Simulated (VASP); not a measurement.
A run of VASP 6.6.1:

File INCAR:

```
SYSTEM = AgPt6
PREC     = Accurate       ! precision mode
ENCUT    = 520            ! plane-wave cutoff, eV
EDIFF    = 1E-7           ! SCF threshold, eV
ISMEAR   = 0              ! smearing method
SIGMA    = 0.1            ! smearing width, eV
LREAL    = .False.        ! projectors in reciprocal space
LASPH    = .True.         ! aspherical terms in the spheres
NELM     = 100            ! most SCF steps
ALGO     = Normal         ! electronic algorithm
ISIF     = 2              ! what is computed and relaxed
LWAVE    = .False.        ! write WAVECAR
LCHARG   = .False.        ! write CHGCAR
LDIPOL   = .True.       
IDIPOL   = 3            
DIPOL    = 0.5 0.5 0.500
IBRION   = 2              ! ionic algorithm
NSW      = 80             ! ionic steps
EDIFFG   = -0.01          ! ionic threshold
LUSENCCL = .False.
```

Contents of KPOINTS:

```
Automatic mesh
0
Gamma
  18 18 1
  0 0 0
```

Contents of POSCAR:

```
AgPt6
1.0
    2.7746870094      0.0000000000      0.0000000000
    1.3873435047      2.4029494377      0.0000000000
    0.0000000000      0.0000000000     30.5931347378
Pt Ag
6 1
Direct
    0.0000000000      0.0000000000      0.2778401126
    0.3333333333      0.3333333333      0.3518934084
    0.6666666667      0.6666666667      0.4259467042
    0.0000000000      0.0000000000      0.5000000000
    0.3333333333      0.3333333333      0.5740532958
    0.6666666667      0.6666666667      0.6481065916
    0.0000000000      0.0000000000      0.7221598874
```

Potentials or basis: VASP PAW LDA potentials, release 64 (Pt, Ag).

Run with:

```console
$ cat potpaw_LDA.64/Pt/POTCAR potpaw_LDA.64/Ag/POTCAR > POTCAR
$ mpirun -np 1 vasp_std > vasp.out
```

Hardware: 1 × NVIDIA H100 80GB with 1 thread of AMD EPYC 7R13 Processor (Zen 3) (shared host).

Estimate the wall time of this run.

It took 42 min on 1 × NVIDIA H100 80GB with 1 thread of AMD EPYC 7R13 Processor (Zen 3), with other jobs on the host, peak memory 1.6 GiB. Counts: scf iterations 285, k points 37, ion steps 16.
